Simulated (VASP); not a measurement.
C:

```
CELL_PARAMETERS angstrom
2.13020 0.00000 0.00000
-1.06510 1.84481 0.00000
0.00000 0.00000 3.54148
ATOMIC_POSITIONS crystal
C 0.33333 0.66667 0.25000
C 0.66667 0.33333 0.75000
```

Base run:

* Program: VASP 6.6.1
* Functional: r2SCAN
* Potentials or basis: VASP PAW PBE potentials, release 64 (C)
* Cutoff: 660 eV
* k mesh: 17 × 17 × 9
* Occupations: fermi-dirac, width 0.03 eV
* Spin: no spin polarisation

Its results: band gap on the k mesh zero (bands 4 and 5 overlap by 11.61 eV); pressure 2.3 GPa.

Question: After a change of settings the same cell gave: band gap on the k mesh zero (bands 4 and 5 overlap by 10.76 eV); pressure -0.1 GPa. Which change was it?
A. functional from r2SCAN to PBE; cutoff from 660 eV to 600 eV
B. cutoff from 660 eV to 580 eV; further incar settings from ALGO = Normal; EDIFF = 1e-06; NBANDS = 11 to ALGO = Normal; EDIFF = 1e-08; NBANDS = 11
C. functional from r2SCAN to LDA; potentials or basis from VASP PAW PBE potentials, release 64 (C) to VASP PAW LDA potentials, release 64 (C); cutoff from 660 eV to 600 eV
D. functional from r2SCAN to PBEsol; cutoff from 660 eV to 520 eV; further incar settings from ALGO = Normal; EDIFF = 1e-06; NBANDS = 11 to ALGO = Normal; EDIFF = 1e-08; NBANDS = 11

Answer: A.

Caveats: the PAW data sets were made with another functional, which shifts forces and pressure a little (at least some runs).

Timing: 5 timed runs behind this (inputs of 2 atoms) needed 12 s to 1.8 min of wall time each (median 27 s), on one MPI rank of Intel Xeon (Emerald Rapids) or Intel Xeon 8481C. Of these: LDA single point, 12 s; PBE single point, 27 s; r2SCAN single point, 1.8 min. Launch command: `mpirun -np 1 vasp_std > vasp.out`. The times give a sense of scale, and aren't a controlled comparison. The hosts were shared with other jobs.
